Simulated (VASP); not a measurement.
TiS2: single point with PBE

TiS2:

```
Ti S
1.0
     3.41615    0.00000    0.00000
    -1.70808    2.95847    0.00000
     0.00000    0.00000    6.55922
Ti S
1 2
Direct
  0.00000 0.00000 0.00000
  0.33333 0.66667 0.21621
  0.66667 0.33333 0.78379
```

```
Program                : VASP 6.6.1
Task                   : single point
Functional             : PBE
Potentials or basis    : VASP PAW PBE potentials, release 64 (Ti_sv, S)
Cutoff                 : 500 eV
k mesh                 : 18 × 18 × 8
Occupations            : gaussian, width 0.1 eV
Spin                   : no spin polarisation
Dipole correction      : no
Further INCAR settings : ALGO = Normal; EDIFF = 1e-06; NBANDS = 19
```

```yaml
Pressure: 0.0 GPa
Largest_force: 0.008 eV/Å
Band_gap_on_the_k_mesh: zero (bands 12 and 13 overlap by 0.01 eV)
```

Forces in eV/Å, atoms in the order of the input:
```
Ti   0.000  0.000  0.000
S    0.000  0.000  0.008
S    0.000  0.000 -0.008
```

Stress tensor (GPa, compression positive):
```
-0.07  0.00  0.00
 0.00 -0.07  0.00
 0.00  0.00  0.04
```

Levels at points of the mesh, in eV from the Fermi level:
| k point | band 10 | band 11 | band 12 | band 13 | band 14 | band 15 |
| --- | --- | --- | --- | --- | --- | --- |
| (0.00, 0.00, 0.00) | -0.83 | 0.03 | 0.03 | 0.46 | 0.46 | 0.94 |
| (0.50, 0.00, 0.00) | -2.69 | -2.12 | -1.41 | 0.15 | 1.48 | 1.86 |
| (0.00, 0.00, 0.50) | -1.86 | 0.01 | 0.01 | 0.45 | 0.45 | 1.30 |
| (0.50, 0.00, 0.50) | -2.72 | -1.70 | -1.36 | 0.02 | 1.48 | 1.85 |

Wall time 10 min on 1 thread of AMD EPYC 9755 128-Core Processor, on a shared host, peak memory 0.37 GiB.

Caveat: this functional lacks dispersion, which binds layers or chains, so the pressure and a relaxed spacing across them are unreliable.
